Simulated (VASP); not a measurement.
# RbCrF6 (a cell with a defect) in VASP: density of states with PBE+U

Aim: the density of states of RbCrF6 (a cell with a defect) with PBE+U.

All numbers are computed with VASP 6.6.1; they aren't measurements. Logs are shortened: lines on timing, memory, paths and dates and some standing lists are left out, and cuts for length are marked.

### 1 The cell of the first run

The cell holds a defect, 8 atoms: a = 6.106 Å, b = 5.971 Å, c = 6.128 Å, α = 60.53°, β = 61.34°, γ = 59.46°.

### 2 Density of states, PBE+U

The input, POSCAR:

```
RbCrF6
1.0
   -0.0461980000      4.2837670000      4.3505100000
    4.1914830000      0.0516810000      4.2526310000
    4.3354930000      4.3298980000     -0.0923290000
Cr Rb F
1 1 6
Direct
    0.9895530000      0.9935890000      0.9842280000
    0.2351300000      0.2833120000      0.2456750000
    0.8023320000      0.1646790000      0.2353310000
    0.1875700000      0.8316000000      0.1692130000
    0.2073630000      0.8339140000      0.7959140000
    0.7700900000      0.2096060000      0.7815580000
    0.1964590000      0.2079630000      0.8093450000
    0.8100650000      0.7305190000      0.2154160000
```

The input, INCAR.step1:

```
SYSTEM = RbCrF6
PREC = Accurate ; ENCUT = 520
EDIFF = 1E-6 ; ISMEAR = 1
SIGMA = 0.0149 ; LREAL = .FALSE.
LASPH = .TRUE. ; NELM = 150
ALGO = Normal ; ISIF = 2
LWAVE = .FALSE. ; LCHARG = .TRUE.
LMAXMIX = 4 ; LDAU = .TRUE.
LDAUTYPE = 2 ; LDAUL = 2 -1 -1
LDAUU = 5.56 0 0 ; LDAUJ = 0 0 0
LDAUPRINT = 1 ; GGA = PE
NBANDS = 42 ; NELECT = 64.0
```

The input, KPOINTS.step1:

```
Automatic mesh
0
Gamma
  4 4 4
  0 0.5 0.5
```

The input, INCAR.step2:

```
SYSTEM = RbCrF6
PREC = Accurate ; ENCUT = 520
EDIFF = 1E-6 ; ISMEAR = -5
SIGMA = 0.0149 ; LREAL = .FALSE.
LASPH = .TRUE. ; NELM = 150
ALGO = Normal ; ISIF = 2
LWAVE = .FALSE. ; LCHARG = .FALSE.
LMAXMIX = 4 ; LDAU = .TRUE.
LDAUTYPE = 2 ; LDAUL = 2 -1 -1
LDAUU = 5.56 0 0 ; LDAUJ = 0 0 0
LDAUPRINT = 1 ; GGA = PE
LORBIT = 11 ; NBANDS = 42
NEDOS = 2001 ; ICHARG = 11
NELECT = 64.0
```

The input, KPOINTS.step2:

```
Automatic mesh
0
G
  6 6 6
  0 0 0
```

Potentials or basis: VASP PAW PBE potentials, release 64 (Cr_pv, Rb_sv, F).

On the command line:

```
cat potpaw_PBE.64/Cr_pv/POTCAR potpaw_PBE.64/Rb_sv/POTCAR potpaw_PBE.64/F/POTCAR > POTCAR
cp INCAR.step1 INCAR
cp KPOINTS.step1 KPOINTS
mpirun -np 1 vasp_std > vasp.out
cp INCAR.step2 INCAR
cp KPOINTS.step2 KPOINTS
mpirun -np 1 vasp_std > vasp.out
```

OUTCAR:

```text
SYSTEM = RbCrF6
   PREC = Accurate
   ENCUT = 520
   EDIFF = 1E-6
   ISMEAR = -5
   LREAL = .FALSE.
   LASPH = .TRUE.
   NELM = 150
   ISIF = 2
   GGA = PE
   LORBIT = 11
   ICHARG = 11
   NELECT = 64.0

 ion  position               nearest neighbor table
   1  0.990  0.994  0.984-   5 1.53   4 1.65   6 1.81   7 1.84   3 1.84   8 1.94   2 3.46   2 3.76
                             2 3.78   2 3.93
   2  0.235  0.283  0.246-   8 2.61   4 2.95   7 3.05   5 3.07   3 3.10   5 3.10   4 3.12   6 3.13
                             3 3.14   6 3.15   7 3.16   8 3.38   1 3.46   1 3.76   1 3.78   1 3.93
   3  0.802  0.165  0.235-   1 1.84   2 3.10   2 3.14
   4  0.188  0.832  0.169-   1 1.65   2 2.95   2 3.12
   5  0.207  0.834  0.796-   1 1.53   2 3.07   2 3.10
   6  0.770  0.210  0.782-   1 1.81   2 3.13   2 3.15
   7  0.196  0.208  0.809-   1 1.84   2 3.05   2 3.16
   8  0.810  0.731  0.215-   1 1.94   2 2.61   2 3.38

  LATTYP: Found a triclinic cell.
 ALAT       =    10.4002026542
 B/A-ratio  =     0.5741494347
 C/A-ratio  =     0.6000080508
 COS(alpha) =     0.0141052031
 COS(beta)  =     0.3183066551
 COS(gamma) =     0.8584023306

  Lattice vectors:

 A1 = (   4.0474730000,  -4.2265360000,   8.5975910000)
 A2 = (   4.1914830000,   0.0516810000,   4.2526310000)
 A3 = (  -4.3816910000,  -0.0461310000,   4.4428390000)

Analysis of symmetry for initial positions (statically):
=====================================================================
 Subroutine PRICEL returns:
 Original cell was already a primitive cell.

 Routine SETGRP: Setting up the symmetry group for a
 triclinic supercell.

 Subroutine GETGRP returns: Found  1 space group operations
 (whereof  1 operations were pure point group operations)
 out of a pool of  2 trial point group operations.

The static configuration has the point symmetry C_1 .

Analysis of symmetry for dynamics (positions and initial velocities):
=====================================================================
 Subroutine PRICEL returns:
 Original cell was already a primitive cell.

 Routine SETGRP: Setting up the symmetry group for a
 triclinic supercell.

 Subroutine GETGRP returns: Found  1 space group operations
 (whereof  1 operations were pure point group operations)
 out of a pool of  2 trial point group operations.

The dynamic configuration has the point symmetry C_1 .

 Subroutine INISYM returns: Found  1 space group operations
 (whereof  1 operations are pure point group operations),
 and found     1 'primitive' translations

----------------------------------------------------------------------------------------

                                     Primitive cell

  volume of cell :     159.4709

  direct lattice vectors                    reciprocal lattice vectors
    -0.046198000  4.283767000  4.350510000    -0.115495896  0.118041924  0.112400667
     4.191483000  0.051681000  4.252631000     0.120603728 -0.118249440  0.117716015
     4.335493000  4.329898000 -0.092329000     0.112825888  0.115579432 -0.112608183

  length of vectors
     6.105712999  5.971270475  6.128053597     0.199767634  0.205876782  0.196898169

  position of ions in fractional coordinates (direct lattice)
     0.989553000  0.993589000  0.984228000
     0.235130000  0.283312000  0.245675000
     0.802332000  0.164679000  0.235331000
     0.187570000  0.831600000  0.169213000
     0.207363000  0.833914000  0.795914000
     0.770090000  0.209606000  0.781558000
     0.196459000  0.207963000  0.809345000
     0.810065000  0.730519000  0.215416000

  ion indices of the primitive-cell ions
   primitive index   ion index
[... 82 lines left out ...]
   EDIFF  = 0.1E-05   stopping-criterion for ELM
   LREAL  =      F    real-space projection
   EDIFFG = 0.1E-04   stopping-criterion for IOM
   NSW    =      0    number of steps for IOM
   IBRION =     -1    ionic relax: 0-MD 1-quasi-New 2-CG
   NFREE  =      0    steps in history (QN), initial steepest desc. (CG)
   ISIF   =      2    stress and relaxation
   ISYM   =      2    0-nonsym 1-usesym 2-fastsym
   POTIM  = 0.5000    time-step for ionic-motion
   TEBEG  =    0.0;   TEEND  =   0.0 temperature during run
   PSTRESS=    0.0 pullay stress
   NELECT =      64.0000    total number of electrons
   NUPDOWN=      -1.0000    fix difference up-down
   EMIN   =  10.00;   EMAX   =-10.00  energy-range for DOS
   EFERMI =   0.00;   METHOD = LEGACY
   ISMEAR =    -5;   SIGMA  =   0.01  broadening in eV -4-tet -1-fermi 0-gaus
   EFERMI_NEDOS =   21; number of points for ismear=-14 and -15
   IALGO  =     38    algorithm
   IMIX   =      4    mixing-type and parameters
     AMIX     =   0.40;   BMIX     =  1.00
     AMIX_MAG =   1.60;   BMIX_MAG =  1.00
  volume/ion in A,a.u.               =      19.93       134.52
  Fermi-wavevector in a.u.,A,eV,Ry     =   1.207557  2.281952 19.839939  1.458194
  Thomas-Fermi vector in A             =   2.343191
   LORBIT       =     11    0 simple, 1 ext, 2 COOP (PROOUT), +10 PAW based schemes
 LDA+U is selected, type is set to LDAUTYPE =  2
   angular momentum for each species LDAUL =     2   -1   -1
   U (eV)           for each species LDAUU =   5.6  0.0  0.0
   J (eV)           for each species LDAUJ =   0.0  0.0  0.0
   GGA     = PE    functional components
   LHFCALC =     F    Hartree Fock is set to
   AEXX    =    0.0000 exact exchange contribution
   IVDW    =     0    specifies the selected vdW correction
   LEPSILON=     F    determine dielectric tensor
   LRPA    =     F    only Hartree local field effects (RPA)
 non-spin polarized calculation
 Fermi weights with tetrahedron method with Bloechl corrections
  energy-cutoff  :      520.00
  volume of cell :      159.47
 maximum number of plane-waves:      4324
 NGX is ok and might be reduce to    48

atom =   1  type =  1  l = 2

 onsite density matrix

spin component  1

  0.3531  0.2602  0.0140 -0.1862 -0.0224
  0.2602  0.5845  0.0609 -0.3094 -0.0348
  0.0140  0.0609  0.3707 -0.0144 -0.0247
 -0.1862 -0.3094 -0.0144  0.4069 -0.0646
 -0.0224 -0.0348 -0.0247 -0.0646  0.4839

spin component  2

  0.3531  0.2602  0.0140 -0.1862 -0.0224
  0.2602  0.5845  0.0609 -0.3094 -0.0348
  0.0140  0.0609  0.3707 -0.0144 -0.0247
 -0.1862 -0.3094 -0.0144  0.4069 -0.0646
 -0.0224 -0.0348 -0.0247 -0.0646  0.4839

 occupancies and eigenvectors

  o =  0.1557  v =  0.0779 -0.6183  0.0967 -0.7497 -0.2006  0.0000  0.0000  0.0000  0.0000  0.0000      0.0000  0.0000  0.0000  0.0000  0.0000  0.0000  0.0000  0.0000  0.0000  0.0000
  o =  0.1557  v =  0.0000  0.0000  0.0000  0.0000  0.0000  0.0779 -0.6183  0.0967 -0.7497 -0.2006      0.0000  0.0000  0.0000  0.0000  0.0000  0.0000  0.0000  0.0000  0.0000  0.0000
  o =  0.1868  v =  0.8776 -0.3171  0.0786  0.3338  0.1081  0.0000  0.0000  0.0000  0.0000  0.0000      0.0000  0.0000  0.0000  0.0000  0.0000  0.0000  0.0000  0.0000  0.0000  0.0000
  o =  0.1868  v =  0.0000  0.0000  0.0000  0.0000  0.0000  0.8776 -0.3171  0.0786  0.3338  0.1081      0.0000  0.0000  0.0000  0.0000  0.0000  0.0000  0.0000  0.0000  0.0000  0.0000
  o =  0.3628  v =  0.0000  0.0000  0.0000  0.0000  0.0000 -0.1329  0.0006  0.9685  0.0563  0.2029      0.0000  0.0000  0.0000  0.0000  0.0000  0.0000  0.0000  0.0000  0.0000  0.0000
  o =  0.3628  v = -0.1329  0.0006  0.9685  0.0563  0.2029  0.0000  0.0000  0.0000  0.0000  0.0000      0.0000  0.0000  0.0000  0.0000  0.0000  0.0000  0.0000  0.0000  0.0000  0.0000
  o =  0.5078  v =  0.0000  0.0000  0.0000  0.0000  0.0000 -0.0519 -0.0896 -0.1943 -0.2113  0.9523      0.0000  0.0000  0.0000  0.0000  0.0000  0.0000  0.0000  0.0000  0.0000  0.0000
  o =  0.5078  v = -0.0519 -0.0896 -0.1943 -0.2113  0.9523  0.0000  0.0000  0.0000  0.0000  0.0000      0.0000  0.0000  0.0000  0.0000  0.0000  0.0000  0.0000  0.0000  0.0000  0.0000
  o =  0.9860  v =  0.0000  0.0000  0.0000  0.0000  0.0000 -0.4510 -0.7136 -0.0935  0.5278  0.0063      0.0000  0.0000  0.0000  0.0000  0.0000  0.0000  0.0000  0.0000  0.0000  0.0000
  o =  0.9860  v = -0.4510 -0.7136 -0.0935  0.5278  0.0063  0.0000  0.0000  0.0000  0.0000  0.0000      0.0000  0.0000  0.0000  0.0000  0.0000  0.0000  0.0000  0.0000  0.0000  0.0000

 number of electron      63.9999999 magnetization

 Free energy of the ion-electron system (eV)
  ---------------------------------------------------
  ext. energy  EPLUGINS =         0.00000000
  ---------------------------------------------------
  free energy    TOTEN  =       -34.65763025 eV

  energy without entropy =      -34.65763025  energy(sigma->0) =      -34.65763025

 E-fermi :  -1.8788     XC(G=0):  -7.4735

 val. band max:       -1.8871116044   @ k =   0.5000   0.5000   0.0000
 cond. band min:       0.6259920668   @ k =   0.5000   0.5000   0.0000
 fundamental gap:      2.5131036712
 Fermi energy:        -1.8787528167

 k-point     1 :       0.0000    0.0000    0.0000
  band No.  band energies     occupation
      1     -47.0554      2.00000
      2     -45.7886      2.00000
      3     -44.8436      2.00000
      4     -26.9529      2.00000
      5     -26.0536      2.00000
      6     -24.4823      2.00000
[... 1069 lines left out ...]
     41       6.8440      0.00000
     42       7.4113      0.00000

 [... further k-points ...]
[... 5 lines left out ...]
  --------------------------------------------------------------------------------------
  -------------------------------------------------------------------------------------
  Total       26.9222291     18.6456236      7.8085095     -1.7296781     -0.1438060     -2.6618193
  in kB      270.4831749    187.3294909     78.4508014    -17.3777889     -1.4447946    -26.7428578
  external PRESSURE =     178.7544891 kB  Pullay stress =       0.0000000 kB

 VOLUME and BASIS-vectors are now :
 -----------------------------------------------------------------------------
  energy-cutoff  :      520.00
  volume of cell :      159.47
      direct lattice vectors                 reciprocal lattice vectors
    -0.046198000  4.283767000  4.350510000    -0.115495896  0.118041924  0.112400667
     4.191483000  0.051681000  4.252631000     0.120603728 -0.118249440  0.117716015
     4.335493000  4.329898000 -0.092329000     0.112825888  0.115579432 -0.112608183

 POSITION                                       TOTAL-FORCE (eV/Angst)
 -----------------------------------------------------------------------------------
      8.38601      8.55197      8.43955        11.877285     -3.445831     -2.679358
      2.24176      2.08563      2.20507        -0.350475      0.279148     -0.197519
      1.67346      4.46447      4.16914         1.557061     -1.215884     -0.345784
      4.21059      1.57916      4.33689        -0.138492      7.700300     -0.254876
      6.93644      4.37762      4.37498       -13.662436     -0.210798      1.650655
      4.23142      6.69379      4.16950        -0.015308     -1.449790     -0.394634
      4.37151      4.35671      1.66436         0.593764     -0.911080      2.008348
      3.95847      4.44061      6.61093         0.138600     -0.746065      0.213168
 -----------------------------------------------------------------------------------
    total drift:                                0.000123     -0.000769     -0.000376

  FREE ENERGIE OF THE ION-ELECTRON SYSTEM (eV)
  ---------------------------------------------------
  free  energy   TOTEN  =       -34.6576302496 eV

  energy  without entropy=      -34.6576302496  energy(sigma->0) =      -34.65763025

 total charge

# of ion       s       p       d       tot
------------------------------------------
    1        0.641   6.707   4.339  11.687
    2        1.937   5.372   0.020   7.330
    3        1.743   4.368   0.000   6.111
    4        1.752   4.418   0.000   6.170
    5        1.762   4.435   0.000   6.197
    6        1.741   4.369   0.000   6.110
    7        1.742   4.372   0.000   6.114
    8        1.739   4.356   0.000   6.094
--------------------------------------------------
tot         13.057  38.398   4.360  55.814
```

Wall time 19 min (1 thread of Intel Xeon 6975P-C (Granite Rapids), shared host); peak memory 0.74 GiB.

Results:

- Valence electrons inside the program's atomic spheres: Cr 11.69; Rb 7.33; F 6.11, 6.17, 6.20, 6.09

Eigenvalues of the final occupation matrices:
| site | spin | trace | eigenvalues |
| --- | --- | --- | --- |
| site 1 d | 1 | 2.20 | 0.16 0.19 0.36 0.51 0.99 |
| site 1 d | 2 | 2.20 | 0.16 0.19 0.36 0.51 0.99 |

Caveat: the cell carries a net charge on a neutralising background, which shifts energy and pressure; the cell is charged against a uniform background, so pressure and absolute levels hang on convention. Spin polarisation is off, so any magnetic state and its effect on volume and gap are missing.
